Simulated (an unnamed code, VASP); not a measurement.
# One calculation of Ag, two programs

```xyz
1
Lattice="0.0000 2.0740 2.0740 2.0740 0.0000 2.0740 2.0740 2.0740 0.0000" Properties=species:S:1:pos:R:3 pbc="T T T"
Ag    0.0000    0.0000    0.0000
```

Alike in both runs: functional PBE; k mesh 18 × 18 × 18; occupations gaussian, width 0.1 eV; no spin polarisation.

The unnamed code relaxed the structure, and its values are those at the end. VASP's run is a single point on that final structure, the one shown.

|  | VASP | unnamed code |
| --- | --- | --- |
| version | VASP 6.6.1 | unnamed code |
| potentials or method | VASP PAW PBE potentials, release 64 (Ag) | scalar-relativistic, plane waves, PAW |
| plane-wave cutoff (eV) | 500 | 420 |
| valence electrons in the cell | 11 | 19 |

|  | VASP | unnamed code | unnamed code less VASP |
| --- | --- | --- | --- |
| gap on the k mesh at the Fermi level (eV) | none | none | - |
| pressure (GPa) | -0.1 | 0.0 | +0.12 |

A gap of «none» marks a metal or a gap that the smearing closes. With one functional, cell and mesh, what is left measures potentials, basis and numerics. VASP's potentials hold 11 valence electrons a cell and the unnamed code's 19, so a difference there can come from the potentials and not from the codes.

Run times:

- unnamed code: 9.2 s of wall time on 4 threads of an Arm Neoverse N1, started by `dft run input.yaml --threads 4 --pin off --max-ram 10240MiB --backend cpu --events-out ev --progress --plain --runs-dir out`.

Each run was timed once on a host shared with other jobs, which can slow it. The unnamed code's time covers its whole relaxation, of 7 steps. The unnamed code was a development build.
